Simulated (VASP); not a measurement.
Crystal: InSb2As3.

```
CELL_PARAMETERS angstrom
6.95162 0.00000 0.00000
-3.47581 6.02028 0.00000
0.00000 0.00000 4.04299
ATOMIC_POSITIONS crystal
In 0.00000 0.00000 0.50000
Sb 0.33333 0.66667 0.00000
Sb 0.66667 0.33333 0.00000
As 0.50000 0.00000 0.50000
As 0.00000 0.50000 0.50000
As 0.50000 0.50000 0.50000
```

The cell was generated, and may not be a known phase.

| Item | Value |
| --- | --- |
| Program | VASP 6.6.1 |
| Task | relaxation of cell and atoms |
| Functional | PBE |
| Potentials or basis | VASP PAW PBE potentials, release 64 (In_d, Sb, As) |
| Cutoff | 600 eV |
| k mesh | 6 × 6 × 10 |
| Occupations | gaussian, width 0.1 eV |
| Spin | no spin polarisation |

At the start: pressure 0.9 GPa; volume 28.20 Å³/atom.

Task: How do energy, volume and symmetry change on relaxing?

Result: Over 7 steps the energy falls by 10.5 meV/atom and the volume is 28.96 Å³/atom (+2.7 %); space group P6/mmm (No. 191, to 0.1 Å) before and after.

The path:
| step | energy change (eV) | largest force (eV/Å) | pressure (GPa) | volume (Å³) |
| --- | --- | --- | --- | --- |
| 1 | 0.0000 | 0.0000 | 0.90 | 169.20 |
| 2 | -0.0331 | 0.0000 | -0.08 | 173.10 |
| 3 | -0.0406 | 0.0000 | -0.76 | 176.16 |
| 4 | -0.0605 | 0.0000 | -0.38 | 175.29 |
| 5 | -0.0619 | 0.0000 | -0.27 | 175.02 |
| 6 | -0.0620 | 0.0000 | -0.24 | 174.95 |
| 7 | -0.0628 | 0.0000 | 0.04 | 173.78 |

Final structure:
```
In Sb As
1.0
     7.16098    0.00000    0.00000
    -3.58049    6.20159    0.00000
     0.00000    0.00000    3.91324
In Sb As
1 2 3
Direct
  0.00000 0.00000 0.50000
  0.33333 0.66667 0.00000
  0.66667 0.33333 0.00000
  0.50000 0.00000 0.50000
  0.00000 0.50000 0.50000
  0.50000 0.50000 0.50000
```

Cost: the PBE cell relaxation behind this (6 atoms in its input) took 8.8 min of wall time on one MPI rank of Intel Xeon 6975P-C (Granite Rapids). Launch command: `mpirun -np 1 vasp_std > vasp.out`. The host was shared with other jobs.
